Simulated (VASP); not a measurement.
# FeCo3 (P-6m2) in VASP: further runs

The runs below take FeCo3 through single point, relaxation of cell and atoms, with PBE.

Everything below comes from runs of VASP 6.6.1. Logs are shortened: lines on timing, memory, paths and dates and some standing lists are left out, and cuts for length are marked.

**1. The cell of the first run**

It takes space group P-6m2 (No. 187, hexagonal). Conventional cell: a = 2.475 Å, b = 2.475 Å, c = 8.052 Å, α = 90.00°, β = 90.00°, γ = 120.00°. Fe (site symmetry -6m2) has 6 Co at 2.47 Å and 6 Fe at 2.48 Å within 3.3 Å. Co (site symmetry 3m) has 3 Fe at 2.47 Å and 9 Co at 2.47 to 2.48 Å within 3.3 Å. Within 3.3 Å of Co (site symmetry -6m2) lie 12 Co at 2.47 to 2.48 Å.

**2. Single point, PBE, collinear spin, ferromagnetic start**

The input, INCAR:

```
SYSTEM = FeCo3
PREC = Accurate
ENCUT = 520
EDIFF = 1E-7
ISMEAR = 0
SIGMA = 0.1
LREAL = .FALSE.
LASPH = .TRUE.
NELM = 150
ALGO = Normal
ISIF = 2
LWAVE = .FALSE.
LCHARG = .TRUE.
ISPIN = 2
MAGMOM = 4 3 3 3
LORBIT = 11
LMAXMIX = 4
GGA = PE
LELF = .TRUE.
LVHAR = .TRUE.
NBANDS = 30
```

The input, KPOINTS:

```
regular mesh
0
G
  6 6 2
  0 0 0
```

The input, POSCAR:

```
FeCo3
1.0
    2.4750443200      0.0000000000      0.0000000000
   -1.2375221600      2.1434512600      0.0000000000
    0.0000000000      0.0000000000      8.0521923300
Fe Co
1 3
Direct
    0.6666666700      0.3333333300      0.0000000000
    0.3333333300      0.6666666700      0.7500000000
    0.3333333300      0.6666666700      0.2500000000
    0.6666666700      0.3333333300      0.5000000000
```

Potentials or basis: VASP PAW PBE potentials, release 64 (Fe, Co).

On the command line:

```bash
$ cat potpaw_PBE.64/Fe/POTCAR potpaw_PBE.64/Co/POTCAR > POTCAR
$ mpirun -np 1 vasp_std > vasp.out
```

OUTCAR:

```text
SYSTEM = FeCo3
   PREC = Accurate
   ENCUT = 520
   EDIFF = 1E-7
   ISMEAR = 0
   LREAL = .FALSE.
   LASPH = .TRUE.
   NELM = 150
   ISIF = 2
   ISPIN = 2
   LORBIT = 11
   GGA = PE

 ion  position               nearest neighbor table
   1  0.667  0.333  0.000-   2 2.47   3 2.47   2 2.47   3 2.47   2 2.47   3 2.47
   2  0.333  0.667  0.750-   1 2.47   4 2.47   1 2.47   4 2.47   1 2.47   4 2.47
   3  0.333  0.667  0.250-   1 2.47   4 2.47   1 2.47   4 2.47   1 2.47   4 2.47
   4  0.667  0.333  0.500-   2 2.47   3 2.47   2 2.47   3 2.47   2 2.47   3 2.47

  LATTYP: Found a hexagonal cell.
 ALAT       =     2.4750443200
 C/A-ratio  =     3.2533527844

  Lattice vectors:

 A1 = (   2.4750443200,   0.0000000000,   0.0000000000)
 A2 = (  -1.2375221600,   2.1434512600,   0.0000000000)
 A3 = (   0.0000000000,   0.0000000000,   8.0521923300)

Analysis of symmetry for initial positions (statically):
=====================================================================
 Subroutine PRICEL returns:
 Original cell was already a primitive cell.

 Routine SETGRP: Setting up the symmetry group for a
 hexagonal supercell.

 Subroutine GETGRP returns: Found 12 space group operations
 (whereof 12 operations were pure point group operations)
 out of a pool of 24 trial point group operations.

The static configuration has the point symmetry D_3h.

Analysis of symmetry for dynamics (positions and initial velocities):
=====================================================================
 Subroutine PRICEL returns:
 Original cell was already a primitive cell.

 Routine SETGRP: Setting up the symmetry group for a
 hexagonal supercell.

 Subroutine GETGRP returns: Found 12 space group operations
 (whereof 12 operations were pure point group operations)
 out of a pool of 24 trial point group operations.

The dynamic configuration has the point symmetry D_3h.

Analysis of structural, dynamic, and magnetic symmetry:
=====================================================================
 Subroutine PRICEL returns:
 Original cell was already a primitive cell.

 Routine SETGRP: Setting up the symmetry group for a
 hexagonal supercell.

 Subroutine GETGRP returns: Found 12 space group operations
 (whereof 12 operations were pure point group operations)
 out of a pool of 24 trial point group operations.

The overall configuration has the point symmetry D_3h.

 Subroutine INISYM returns: Found 12 space group operations
 (whereof 12 operations are pure point group operations),
[... 116 lines left out ...]
   AEXX    =    0.0000 exact exchange contribution
   IVDW    =     0    specifies the selected vdW correction
   LEPSILON=     F    determine dielectric tensor
   LRPA    =     F    only Hartree local field effects (RPA)
 spin polarized calculation
 Gauss-broadening in eV      SIGMA  =   0.10
  energy-cutoff  :      520.00
  volume of cell :       42.72
 maximum number of plane-waves:      1166
   NGX =  9   NGY =  9   NGZ = 29

 number of electron      35.0000000 magnetization      13.0000000

 number of electron      34.9999989 magnetization       6.9012818

 Free energy of the ion-electron system (eV)
  ---------------------------------------------------
  ext. energy  EPLUGINS =         0.00000000
  ---------------------------------------------------
  free energy    TOTEN  =       -29.17522742 eV

  energy without entropy =      -29.16299643  energy(sigma->0) =      -29.16911192

 E-fermi :   9.4391     XC(G=0): -13.4860

 val. band max:        9.4212179893   @ k =   0.3333   0.0000   0.0000
 cond. band min:       9.4453421848   @ k =   0.5000   0.0000   0.0000
 fundamental gap:      0.0241241956
 Fermi energy:         9.4390780899

 spin component 1

 k-point     1 :       0.0000    0.0000    0.0000
  band No.  band energies     occupation
      1       0.5206      1.00000
      2       2.7444      1.00000
      3       2.8047      1.00000
      4       4.3092      1.00000
      5       6.6059      1.00000
      6       6.6129      1.00000
[... 437 lines left out ...]
     28      19.7826      0.00000
     29      20.5776      0.00000
 Fermi energy:         9.4390780899

 spin component 2

 k-point     1 :       0.0000    0.0000    0.0000
  band No.  band energies     occupation
      1       0.5707      1.00000
      2       2.8309      1.00000
      3       2.9895      1.00000
      4       5.2870      1.00000
      5       7.9145      1.00000
      6       8.0598      1.00000
[... 437 lines left out ...]
     28      20.4837      0.00000
     29      21.1676      0.00000
 [bands above 29 left out]

------------------------ aborting loop because EDIFF is reached ----------------------------------------

  FORCE on cell =-STRESS in cart. coord.  units (eV):
  Direction    XX          YY          ZZ          XY          YZ          ZX
  --------------------------------------------------------------------------------------
  -------------------------------------------------------------------------------------
  Total        1.4245679      1.4245679      2.1933509     -0.0000000      0.0000000      0.0000000
  in kB       53.4297347     53.4297348     82.2636500     -0.0000000      0.0000000      0.0000000
  external PRESSURE =      63.0410398 kB  Pullay stress =       0.0000000 kB

 VOLUME and BASIS-vectors are now :
 -----------------------------------------------------------------------------
  energy-cutoff  :      520.00
  volume of cell :       42.72
      direct lattice vectors                 reciprocal lattice vectors
     2.475044320  0.000000000  0.000000000     0.404033169  0.233268659  0.000000000
    -1.237522160  2.143451260  0.000000000     0.000000000  0.466537317  0.000000000
     0.000000000  0.000000000  8.052192330     0.000000000  0.000000000  0.124189781

 POSITION                                       TOTAL-FORCE (eV/Angst)
 -----------------------------------------------------------------------------------
      1.23752      0.71448      0.00000         0.000000     -0.000000      0.000000
     -0.00000      1.42897      6.03914        -0.000000      0.000000     -0.489781
     -0.00000      1.42897      2.01305        -0.000000     -0.000000      0.489781
      1.23752      0.71448      4.02610         0.000000     -0.000000      0.000000
 -----------------------------------------------------------------------------------
    total drift:                               -0.000000      0.000000     -0.000000

  FREE ENERGIE OF THE ION-ELECTRON SYSTEM (eV)
  ---------------------------------------------------
  free  energy   TOTEN  =       -29.1752274176 eV

  energy  without entropy=      -29.1629964288  energy(sigma->0) =      -29.16911192

 total charge

# of ion       s       p       d       tot
------------------------------------------
    1        0.509   0.569   6.287   7.365
    2        0.499   0.540   7.291   8.329
    3        0.499   0.540   7.291   8.329
    4        0.494   0.531   7.278   8.303
--------------------------------------------------
tot          2.001   2.179  28.147  32.326

 magnetization (x)

# of ion       s       p       d       tot
------------------------------------------
    1       -0.014  -0.041   2.256   2.201
    2       -0.021  -0.052   1.639   1.567
    3       -0.021  -0.052   1.639   1.567
    4       -0.019  -0.052   1.664   1.593
--------------------------------------------------
tot         -0.074  -0.197   7.199   6.928
```

stdout:

```text
POSCAR found type information on POSCAR FeCo
 POSCAR found :  2 types and       4 ions
 scaLAPACK will be used
 LDA part: xc-table for (Slater+PW92), standard interpolation
 POSCAR, INCAR and KPOINTS ok, starting setup
 FFT: planning ... GRIDC
 FFT: planning ... GRID_SOFT
 FFT: planning ... GRID
 WAVECAR not read
 entering main loop
```

It used 250 s of CPU time on 1 thread of AMD EPYC 7R13 Processor (Zen 3) (shared host).

What came out:

* Free energy: -29.1752 eV
* Pressure: 6.3 GPa
* Largest force: 0.490 eV/Å
* Net moment: 6.90 μB per cell
* Site moments: Fe +2.20; Co +1.57, +1.59 μB
* Valence electrons inside the program's atomic spheres: Fe 7.37; Co 8.33, 8.30

Forces on the atoms (eV/Å):
```
Fe   0.000  0.000  0.000
Co   0.000  0.000 -0.490
Co   0.000  0.000  0.490
Co   0.000  0.000  0.000
```

Caveat: the k points lie up to 0.49 Å⁻¹ apart.

**3. Single point, PBE, collinear spin, ferromagnetic start**

This run uses another cell than the first one, of 11.05 Å³/atom, 1.034 times its volume.

The input, INCAR:

```
ALGO = Normal
EDIFF = 1E-6
ENCUT = 520
GGA = PE
ISIF = 2
ISMEAR = 0
ISPIN = 2
LASPH = True
LCHARG = False
LMAXMIX = 4
LORBIT = 11
LREAL = False
LWAVE = False
MAGMOM = 4 3 3 3
NBANDS = 30
NELM = 150
PREC = Accurate
SIGMA = 0.1
```

The input, KPOINTS:

```
k-points
0
Gamma
  6 6 2
```

The input, POSCAR:

```
FeCo3
1.0
    2.4909316650      0.0000000000      0.0000000000
   -1.2454658325      2.1572101010      0.0000000000
    0.0000000000      0.0000000000      8.2227631121
Fe Co
1 3
Direct
    0.6666666667      0.3333333333      0.0000000000
    0.3333333333      0.6666666667      0.7450369628
    0.3333333333      0.6666666667      0.2549630372
    0.6666666667      0.3333333333      0.5000000000
```

Potentials or basis: VASP PAW PBE potentials, release 64 (Fe, Co).

On the command line:

```bash
$ cat potpaw_PBE.64/Fe/POTCAR potpaw_PBE.64/Co/POTCAR > POTCAR
$ mpirun -np 1 vasp_std > vasp.out
```

It used 100 s of CPU time on 1 thread of AMD EPYC 7R13 Processor (Zen 3), with other jobs on the host.

It converged, with:

* Free energy: -29.2236 eV
* Pressure: -0.2 GPa
* Largest force: 0.044 eV/Å
* Net moment: 7.15 μB per cell
* Site moments: Fe +2.38; Co +1.61, +1.59 μB
* Valence electrons inside the program's atomic spheres: Fe 7.25; Co 8.26, 8.28

Forces in eV/Å, atoms in the order of the input:
```
Fe   0.000  0.000  0.000
Co   0.000  0.000 -0.044
Co   0.000  0.000  0.044
Co   0.000  0.000  0.000
```

Stress tensor (GPa, compression positive):
```
-0.10  0.00  0.00
 0.00 -0.10  0.00
 0.00  0.00 -0.45
```

Levels at points of the mesh, in eV from the Fermi level:
Spin up:
| k point | band 19 | band 20 | band 21 | band 22 | band 23 | band 24 |
| --- | --- | --- | --- | --- | --- | --- |
| (0.00, 0.00, 0.00) | -1.05 | -0.96 | -0.96 | -0.67 | -0.67 | -0.21 |
| (0.50, 0.00, 0.00) | -0.47 | 0.00 | 1.49 | 1.68 | 1.75 | 3.51 |
| (0.00, 0.00, 0.50) | -1.38 | -1.38 | -0.79 | -0.79 | -0.69 | -0.69 |
| (0.50, 0.00, 0.50) | -0.47 | 0.00 | 1.01 | 1.14 | 3.01 | 3.15 |
Spin down:
```tsv
k point	band 10	band 11	band 12	band 13	band 14	band 15	band 16	band 17	band 18	band 19
(0.00, 0.00, 0.00)	-0.88	-0.80	-0.66	-0.66	-0.21	0.00	0.00	0.10	0.10	0.89
(0.50, 0.00, 0.00)	-0.79	-0.45	0.06	0.36	0.53	0.64	1.28	1.36	1.40	1.82
(0.00, 0.00, 0.50)	-0.86	-0.86	-0.76	-0.65	-0.65	-0.10	-0.10	0.37	0.37	0.57
(0.50, 0.00, 0.50)	-0.59	-0.29	-0.29	0.51	0.52	0.94	1.26	1.36	1.40	1.66
```

Caveat: the k points lie up to 0.49 Å⁻¹ apart.

**4. Relaxation of cell and atoms, PBE, collinear spin, ferromagnetic start**

The input, INCAR:

```
SYSTEM = FeCo3
PREC = Accurate
ENCUT = 600
EDIFF = 1E-6
ISMEAR = 0
SIGMA = 0.1
LREAL = .False.
LASPH = .True.
NELM = 150
ALGO = Fast
ISIF = 3
LWAVE = .False.
LCHARG = .False.
ISPIN = 2
MAGMOM = 4 3 3 3
LORBIT = 11
LMAXMIX = 4
GGA = PE
IBRION = 2
NSW = 90
EDIFFG = -0.04
```

The input, KPOINTS:

```
Automatic mesh
0
Gamma
  6 6 2
  0 0 0
```

The input, POSCAR:

```
FeCo3
1.0
    2.4750443200      0.0000000000      0.0000000000
   -1.2375221600      2.1434512600      0.0000000000
    0.0000000000      0.0000000000      8.0521923300
Fe Co
1 3
Direct
    0.6666666700      0.3333333300      0.0000000000
    0.3333333300      0.6666666700      0.7500000000
    0.3333333300      0.6666666700      0.2500000000
    0.6666666700      0.3333333300      0.5000000000
```

On the command line:

```bash
$ cat potpaw_PBE.64/Fe/POTCAR potpaw_PBE.64/Co/POTCAR > POTCAR
$ mpirun -np 1 vasp_std > vasp.out
```

It used 390 s of CPU time on 1 thread of AMD EPYC 7R13 Processor (Zen 3), with other jobs on the host.

It converged, with:

* Free energy: -29.2217 eV
* Relaxed volume: 11.01 Å³/atom
* Relaxed cell: a = 2.488 Å, b = 2.488 Å, c = 8.219 Å, α = 90.00°, β = 90.00°, γ = 120.00°
* Space group after relaxing (to 0.05 Å): P-6m2 (No. 187)
* Energy gained by relaxing: 11.9 meV/atom
* Ionic steps: 5
* Pressure after relaxing: 0.2 GPa
* Largest force after relaxing: 0.031 eV/Å
* Net moment: 7.12 μB per cell
* Site moments: Fe +2.36; Co +1.61, +1.59 μB
* Valence electrons inside the program's atomic spheres: Fe 7.26; Co 8.27, 8.29

Forces on the atoms (eV/Å):
```
Fe   0.000  0.000  0.000
Co   0.000  0.000 -0.031
Co   0.000  0.000  0.031
Co   0.000  0.000  0.000
```

Stress tensor (GPa, compression positive):
```
 0.37  0.00  0.00
 0.00  0.37  0.00
 0.00  0.00 -0.23
```

The path:
```
step  energy change (eV)  largest force (eV/Å)  pressure (GPa)  volume (Å³)
   1              0.0000                0.4901            6.24        42.72
   2             -0.0245                0.2337           -4.60        45.34
   3             -0.0366                0.3173           -1.04        44.31
   4             -0.0460                0.1402           -0.34        44.15
   5             -0.0477                0.0312            0.17        44.05
```

Final structure:
```
CELL_PARAMETERS angstrom
2.48774 0.00000 0.00000
-1.24387 2.15444 0.00000
0.00000 0.00000 8.21897
ATOMIC_POSITIONS crystal
Fe 0.66667 0.33333 0.00000
Co 0.33333 0.66667 0.74494
Co 0.33333 0.66667 0.25506
Co 0.66667 0.33333 0.50000
```

Levels at points of the mesh, in eV from the Fermi level:
Spin up:
| k point | band 17 | band 18 | band 19 | band 20 | band 21 | band 22 | band 23 | band 24 | band 25 | band 26 |
| --- | --- | --- | --- | --- | --- | --- | --- | --- | --- | --- |
| (0.00, 0.00, 0.00) | -1.74 | -1.05 | -1.05 | -0.96 | -0.96 | -0.67 | -0.67 | -0.22 | 6.20 | 14.38 |
| (0.50, 0.00, 0.00) | -0.52 | -0.50 | -0.47 | 0.01 | 1.50 | 1.68 | 1.75 | 3.53 | 7.32 | 7.54 |
| (0.00, 0.00, 0.50) | -1.52 | -1.52 | -1.38 | -1.38 | -0.79 | -0.79 | -0.68 | -0.68 | 8.99 | 9.20 |
| (0.50, 0.00, 0.50) | -0.55 | -0.52 | -0.46 | 0.01 | 1.01 | 1.15 | 3.02 | 3.16 | 8.10 | 8.27 |
Spin down:
```csv
k point,band 12,band 13,band 14,band 15,band 16,band 17
"(0.00, 0.00, 0.00)",-0.67,-0.67,-0.22,-0.02,-0.02,0.10
"(0.50, 0.00, 0.00)",0.06,0.36,0.53,0.63,1.29,1.37
"(0.00, 0.00, 0.50)",-0.78,-0.66,-0.66,-0.12,-0.12,0.36
"(0.50, 0.00, 0.50)",-0.29,0.51,0.52,0.94,1.26,1.37
```

Caveat: the k points lie up to 0.49 Å⁻¹ apart in the final cell.

**5. Overview**

| task | cell | cutoff (eV) | gap on the mesh (eV) | pressure (GPa) | moment (μB) | largest force (eV/Å) |
| --- | --- | --- | --- | --- | --- | --- |
| single point | a = 2.475, b = 2.475, c = 8.052 Å, angles 90.0, 90.0, 120.0°, 4 atoms | 520 | none | 6.3 | 6.90 | 0.49 |
| single point | a = 2.491, b = 2.491, c = 8.223 Å, angles 90.0, 90.0, 120.0°, 4 atoms | 520 | none | -0.2 | 7.15 | 0.04 |
| relaxation of cell and atoms | relaxed from a = 2.475, b = 2.475, c = 8.052 Å, angles 90.0, 90.0, 120.0°, 4 atoms | 600 | none | 0.2 | 7.12 | 0.03 |

Alike in all rows: level PBE; potentials or basis VASP PAW PBE potentials, release 64 (Fe, Co); spin collinear, ferromagnetic start; k mesh 6 × 6 × 2; smearing gaussian 0.1 eV.

Caveats: all runs use coarse meshes.

Absolute energies hang on the potentials; compare differences alone.
